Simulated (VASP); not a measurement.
# GaH (P4/mmm) in VASP: a series of runs, part 2 of 2

VASP 6.6.1. The steps go on from the part before.

## Step 3: Relaxation of cell and atoms, PBE

This run uses another cell than the first one, of 12.74 Å³/atom.

Input file INCAR:

```
SYSTEM = GaH
PREC = Accurate
ENCUT = 600
EDIFF = 1E-6
ISMEAR = 0
SIGMA = 0.15
LREAL = .FALSE.
LASPH = .TRUE.
NELM = 60
ALGO = Normal
ISIF = 3
LWAVE = .FALSE.
LCHARG = .FALSE.
GGA = PE
IBRION = 2
NSW = 36
EDIFFG = -0.08
```

Input file KPOINTS:

```
Automatic mesh
0
G
  4 4 5
  0 0 0
```

Input file POSCAR:

```
GaH
1.0
    3.1428991300      0.0000000000      0.0000000000
    0.0000000000      3.1428991300      0.0000000000
    0.0000000000      0.0000000000      2.5803738800
Ga H
1 1
Direct
    0.5000000000      0.5000000000      0.5000000000
    0.5000000000      0.5000000000      0.0000000000
```

Potentials or basis: VASP PAW PBE potentials, release 64 (Ga_d, H).

Command:

```bash
> cat potpaw_PBE.64/Ga_d/POTCAR potpaw_PBE.64/H/POTCAR > POTCAR
> mpirun -np 1 vasp_std > vasp.out
```

OUTCAR:

```text
SYSTEM = GaH
   PREC = Accurate
   ENCUT = 600
   EDIFF = 1E-6
   ISMEAR = 0
   LREAL = .FALSE.
   LASPH = .TRUE.
   NELM = 60
   ISIF = 3
   GGA = PE
   IBRION = 2
   NSW = 36
   EDIFFG = -0.08

 ion  position               nearest neighbor table
   1  0.500  0.500  0.500-   2 1.29   2 1.29
   2  0.500  0.500  0.000-   1 1.29   1 1.29

  LATTYP: Found a simple tetragonal cell.
 ALAT       =     3.1428991300
 C/A-ratio  =     0.8210170843

  Lattice vectors:

 A1 = (   3.1428991300,   0.0000000000,   0.0000000000)
 A2 = (   0.0000000000,   3.1428991300,   0.0000000000)
 A3 = (   0.0000000000,   0.0000000000,   2.5803738800)

Analysis of symmetry for initial positions (statically):
=====================================================================
 Subroutine PRICEL returns:
 Original cell was already a primitive cell.

 Routine SETGRP: Setting up the symmetry group for a
 simple tetragonal supercell.

 Subroutine GETGRP returns: Found 16 space group operations
 (whereof 16 operations were pure point group operations)
 out of a pool of 16 trial point group operations.

The static configuration has the point symmetry D_4h.

Analysis of symmetry for dynamics (positions and initial velocities):
=====================================================================
 Subroutine PRICEL returns:
 Original cell was already a primitive cell.

 Routine SETGRP: Setting up the symmetry group for a
 simple tetragonal supercell.

 Subroutine GETGRP returns: Found 16 space group operations
 (whereof 16 operations were pure point group operations)
 out of a pool of 16 trial point group operations.

The dynamic configuration has the point symmetry D_4h.

 Subroutine INISYM returns: Found 16 space group operations
 (whereof 16 operations are pure point group operations),
 and found     1 'primitive' translations

----------------------------------------------------------------------------------------

[... 131 lines left out ...]
  ext. energy  EPLUGINS =         0.00000000
  ---------------------------------------------------
  free energy    TOTEN  =        -2.41749647 eV

  energy without entropy =       -2.41180796  energy(sigma->0) =       -2.41465221

------------------------ aborting loop because EDIFF is reached ----------------------------------------

  FORCE on cell =-STRESS in cart. coord.  units (eV):
  Direction    XX          YY          ZZ          XY          YZ          ZX
  --------------------------------------------------------------------------------------
  -------------------------------------------------------------------------------------
  Total       -1.0311362     -1.0311362     22.9059644      0.0000000      0.0000000      0.0000000
  in kB      -64.8161322    -64.8161322   1439.8446656      0.0000000      0.0000000      0.0000000
  external PRESSURE =     436.7374671 kB  Pullay stress =       0.0000000 kB
[... 89 lines left out ...]
  FREE ENERGIE OF THE ION-ELECTRON SYSTEM (eV)
  ---------------------------------------------------
  free  energy   TOTEN  =        -5.4563908778 eV

  energy  without entropy=       -5.4494081805  energy(sigma->0) =       -5.45289953

[... ionic steps 4 to 8 ...]

--------------------------------------- Ionic step        9  -------------------------------------------

 number of electron      13.9999993 magnetization

------------------------ aborting loop because EDIFF is reached ----------------------------------------
[... 31 lines left out ...]
--------------------------------------- Ionic step       10  -------------------------------------------

 number of electron      13.9999992 magnetization

 E-fermi :   3.4483     XC(G=0):  -9.9519

 val. band max:        2.2393099386   @ k =   0.5000   0.2500   0.4000
 cond. band min:       3.4552886748   @ k =   0.5000   0.0000   0.2000
 fundamental gap:      1.2159787362
 Fermi energy:         3.4483236784

 k-point     1 :       0.0000    0.0000    0.0000
  band No.  band energies     occupation
      1     -11.8866      2.00000
      2     -11.7620      2.00000
      3     -11.3499      2.00000
      4     -11.3499      2.00000
      5     -11.2990      2.00000
      6      -7.3423      2.00000
      7       3.6718      0.03513
      8       4.5894      0.00000
      9      13.7900      0.00000
     10      13.7900      0.00000
     11      16.2028      0.00000
[... 271 lines left out ...]
--------------------------------------- Ionic step       11  -------------------------------------------

 number of electron      13.9999995 magnetization

 Free energy of the ion-electron system (eV)
  ---------------------------------------------------
  ext. energy  EPLUGINS =         0.00000000
  ---------------------------------------------------
  free energy    TOTEN  =        -5.89413837 eV

  energy without entropy =       -5.88852625  energy(sigma->0) =       -5.89133231

 E-fermi :   3.9292     XC(G=0): -10.1499

 val. band max:        3.9218940313   @ k =   0.5000   0.5000   0.0000
 cond. band min:       4.0091911320   @ k =   0.5000   0.0000   0.2000
 fundamental gap:      0.0872971007
 Fermi energy:         3.9292024381

 k-point     1 :       0.0000    0.0000    0.0000
  band No.  band energies     occupation
      1     -11.5525      2.00000
      2     -11.4715      2.00000
      3     -10.9998      2.00000
      4     -10.9998      2.00000
      5     -10.9376      2.00000
      6      -7.3197      2.00000
      7       4.4267      0.00000
      8       5.2508      0.00000
      9      14.1950      0.00000
     10      14.1950      0.00000
     11      16.6390      0.00000
[... 265 lines left out ...]
  FREE ENERGIE OF THE ION-ELECTRON SYSTEM (eV)
  ---------------------------------------------------
  free  energy   TOTEN  =        -5.8941383727 eV

  energy  without entropy=       -5.8885262539  energy(sigma->0) =       -5.89133231

 reached required accuracy - stopping structural energy minimisation
```

CONTCAR:

```text
GaH
   1.00000000000000
     2.6372690721936771    0.0000000000000000    0.0000000000000000
     0.0000000000000000    2.6372690721936771    0.0000000000000000
     0.0000000000000000    0.0000000000000000    3.5472318170587194
  Ga              H
     1     1
Direct
     0.5000000000000000    0.5000000000000000    0.5000000000000000
     0.5000000000000000    0.5000000000000000    0.0000000000000000

  0.00000000E+00  0.00000000E+00  0.00000000E+00
  0.00000000E+00  0.00000000E+00  0.00000000E+00
```

It took 1.7 min on 1 thread of Intel Xeon 8259CL, shared host; peak memory 0.15 GiB.

What came out:

| Item | Value |
| --- | --- |
| Free energy | -5.8941 eV |
| Relaxed volume | 12.34 Å³/atom |
| Relaxed cell | a = 2.637 Å, b = 2.637 Å, c = 3.547 Å, α = 90.00°, β = 90.00°, γ = 90.00° |
| Space group after relaxing (to 0.1 Å) | P4/mmm (No. 123) |
| Energy gained by relaxing | 1738.3 meV/atom |
| Ionic steps | 11 |
| Pressure after relaxing | 0.8 GPa |
| Band gap on the k mesh | zero (bands 7 and 8 overlap by 3.67 eV) |

The path:
```csv
step,energy change (eV),largest force (eV/Å),pressure (GPa),volume (Å³)
1,0.0000,0.0000,43.67,25.49
2,-2.9060,0.0000,-9.49,37.63
3,-3.0389,0.0000,-3.96,33.30
4,-3.0717,0.0000,-6.50,34.72
5,-3.0723,0.0000,-6.17,34.50
6,-3.2330,0.0000,-6.58,31.65
7,-3.4156,0.0000,3.05,23.79
8,-3.4516,0.0000,-3.87,26.95
9,-3.4642,0.0000,-2.45,25.97
10,-3.4644,0.0000,-2.10,25.81
11,-3.4766,0.0000,0.75,24.67
```

Final structure:
```
CELL_PARAMETERS angstrom
2.63727 0.00000 0.00000
0.00000 2.63727 0.00000
0.00000 0.00000 3.54723
ATOMIC_POSITIONS crystal
Ga 0.50000 0.50000 0.50000
H 0.50000 0.50000 0.00000
```

Caveat: the k points lie up to 0.60 Å⁻¹ apart in the final cell, too coarse for converged energies and pressures of a metal; a cell axis changed by over 15 % at a fixed basis, so the end point is rough.

## Step 4: Single point, PBE

Input file INCAR:

```
SYSTEM = GaH
PREC = Accurate ; ENCUT = 500
EDIFF = 1E-6 ; ISMEAR = 0
SIGMA = 0.1 ; LREAL = .False.
LASPH = .True. ; NELM = 120
ALGO = Normal ; ISIF = 2
LWAVE = .False. ; LCHARG = .True.
GGA = PE ; LELF = .True.
LVHAR = .True. ; NBANDS = 14
GGA_COMPAT = .False.
```

Input file KPOINTS:

```
Automatic mesh
0
Gamma
  6 6 6
  0 0 0
```

Input file POSCAR:

```
GaH
1.0
    2.6479683678      0.0000000000      0.0000000000
    0.0000000000      2.6479683678      0.0000000000
    0.0000000000      0.0000000000      3.5666153357
Ga H
1 1
Direct
    0.5000000000      0.5000000000      0.5000000000
    0.5000000000      0.5000000000      0.0000000000
```

Potentials or basis: VASP PAW PBE potentials, release 64 (Ga_d, H).

Command:

```bash
> cat potpaw_PBE.64/Ga_d/POTCAR potpaw_PBE.64/H/POTCAR > POTCAR
> mpirun -np 1 vasp_std > vasp.out
```

OUTCAR:

```text
SYSTEM = GaH
   PREC = Accurate
   ENCUT = 500
   EDIFF = 1E-6
   ISMEAR = 0
   LREAL = .False.
   LASPH = .True.
   NELM = 120
   ISIF = 2
   GGA = PE

 ion  position               nearest neighbor table
   1  0.500  0.500  0.500-   2 1.78   2 1.78
   2  0.500  0.500  0.000-   1 1.78   1 1.78

  LATTYP: Found a simple tetragonal cell.
 ALAT       =     2.6479683678
 C/A-ratio  =     1.3469252046

  Lattice vectors:

 A1 = (   2.6479683678,   0.0000000000,   0.0000000000)
 A2 = (   0.0000000000,   2.6479683678,   0.0000000000)
 A3 = (   0.0000000000,   0.0000000000,   3.5666153357)

[... 584 lines left out ...]
     10      16.0695      0.00000
     11      18.6056      0.00000
     12      22.6711      0.00000
     13      22.9739      0.00000
     14      23.4572      0.00000

 [... further k-points ...]
[... 5 lines left out ...]
  --------------------------------------------------------------------------------------
  -------------------------------------------------------------------------------------
  Total        0.3635196      0.3635196     -0.1672072      0.0000000     -0.0000000      0.0000000
  in kB       23.2893045     23.2893045    -10.7123259      0.0000000     -0.0000000      0.0000000
  external PRESSURE =      11.9554277 kB  Pullay stress =       0.0000000 kB

 VOLUME and BASIS-vectors are now :
 -----------------------------------------------------------------------------
  energy-cutoff  :      500.00
  volume of cell :       25.01
      direct lattice vectors                 reciprocal lattice vectors
     2.647968368  0.000000000  0.000000000     0.377648016  0.000000000  0.000000000
     0.000000000  2.647968368  0.000000000     0.000000000  0.377648016  0.000000000
     0.000000000  0.000000000  3.566615336     0.000000000  0.000000000  0.280377867

 POSITION                                       TOTAL-FORCE (eV/Angst)
 -----------------------------------------------------------------------------------
      1.32398      1.32398      1.78331         0.000000      0.000000      0.000000
      1.32398      1.32398      0.00000         0.000000      0.000000      0.000000
 -----------------------------------------------------------------------------------
    total drift:                               -0.000000      0.000000      0.000000

  FREE ENERGIE OF THE ION-ELECTRON SYSTEM (eV)
  ---------------------------------------------------
  free  energy   TOTEN  =        -5.7048597376 eV

  energy  without entropy=       -5.7031811115  energy(sigma->0) =       -5.70402042
```

OSZICAR:

```text
N       E                     dE             d eps       ncg     rms          rms(c)
DAV:   1     0.565924332521E+02    0.56592E+02   -0.67203E+03  1136   0.161E+03
DAV:   2    -0.207143220996E+01   -0.58664E+02   -0.55672E+02  1228   0.285E+02
DAV:   3    -0.586396884178E+01   -0.37925E+01   -0.37834E+01  1312   0.534E+01
DAV:   4    -0.590231476469E+01   -0.38346E-01   -0.38343E-01  1330   0.598E+00
DAV:   5    -0.590275429205E+01   -0.43953E-03   -0.43952E-03  1360   0.599E-01    0.265E+00
DAV:   6    -0.572263099904E+01    0.18012E+00   -0.22624E-01  1392   0.639E+00    0.111E+00
DAV:   7    -0.570255670905E+01    0.20074E-01   -0.60979E-02  1328   0.182E+00    0.292E-01
DAV:   8    -0.570477398405E+01   -0.22173E-02   -0.99618E-03  1246   0.102E+00    0.992E-02
DAV:   9    -0.570484346487E+01   -0.69481E-04   -0.88471E-04  1260   0.283E-01    0.225E-02
DAV:  10    -0.570485057520E+01   -0.71103E-05   -0.60381E-05  1308   0.528E-02    0.104E-02
DAV:  11    -0.570485949976E+01   -0.89246E-05   -0.19710E-05  1228   0.278E-02    0.251E-03
DAV:  12    -0.570485973756E+01   -0.23781E-06   -0.64823E-07  1208   0.471E-03
   1 F= -.57048597E+01 E0= -.57040204E+01  d E =-.167863E-02
```

stdout:

```text
POSCAR found type information on POSCAR GaH
 POSCAR found :  2 types and       2 ions
 scaLAPACK will be used
 LDA part: xc-table for (Slater+PW92), standard interpolation
 POSCAR, INCAR and KPOINTS ok, starting setup
 FFT: planning ... GRIDC
 FFT: planning ... GRID_SOFT
 FFT: planning ... GRID
 WAVECAR not read
 entering main loop
```

It took 22 s on 1 thread of Intel Xeon 8259CL, shared host; peak memory 0.14 GiB.

Results:

```
Free energy            : -5.7049 eV
Pressure               : 1.2 GPa
Band gap on the k mesh : zero (bands 7 and 8 overlap by 3.61 eV)
```

Levels at points of the mesh, in eV from the Fermi level:
```csv
k point,band 3,band 4,band 5,band 6,band 7,band 8,band 9,band 10,band 11,band 12
"(0.00, 0.00, 0.00)",-14.59,-14.59,-14.55,-10.77,0.88,1.68,10.52,10.52,13.05,13.53
"(0.50, 0.00, 0.00)",-14.71,-14.70,-14.57,-6.87,-3.34,4.11,5.18,10.06,10.81,14.22
"(0.50, 0.50, 0.00)",-14.77,-14.76,-14.39,-3.61,0.35,0.35,5.31,8.53,8.84,13.94
"(0.00, 0.00, 0.50)",-14.60,-14.60,-14.55,-8.39,-7.07,10.69,11.77,11.77,14.89,16.27
"(0.50, 0.00, 0.50)",-14.71,-14.58,-14.56,-4.67,-3.60,-2.17,3.64,14.84,15.59,19.84
"(0.50, 0.50, 0.50)",-14.80,-14.59,-14.39,-2.71,1.44,1.44,1.74,6.83,7.73,7.73
```

Caveat: the k points lie up to 0.40 Å⁻¹ apart, too coarse for converged energies and pressures of a metal.

## Step 5: Overview

| task | cell | k mesh | cutoff (eV) | smearing | gap on the mesh (eV) | pressure (GPa) |
| --- | --- | --- | --- | --- | --- | --- |
| single point | a = 2.648, b = 2.648, c = 3.567 Å, 2 atoms | 4 × 4 × 5 | 520 | gaussian 0.15 eV | none | 0.1 |
| relaxation of cell and atoms | relaxed from a = 3.143, b = 3.143, c = 2.580 Å, 2 atoms | 4 × 4 × 5 | 600 | gaussian 0.15 eV | none | 0.8 |
| single point | a = 2.648, b = 2.648, c = 3.567 Å, 2 atoms | 6 × 6 × 6 | 500 | gaussian 0.1 eV | none | 1.2 |

Alike in all rows: level PBE; potentials or basis VASP PAW PBE potentials, release 64 (Ga_d, H); no spin polarisation.

Caveats: all runs use coarse meshes; a cell axis changed by over 15 % at a fixed basis, so the end point is rough (at least some runs).

Absolute energies hang on the potentials; compare differences alone.

The gap in the log of VASP goes by the Fermi energy; the results here count the filled bands.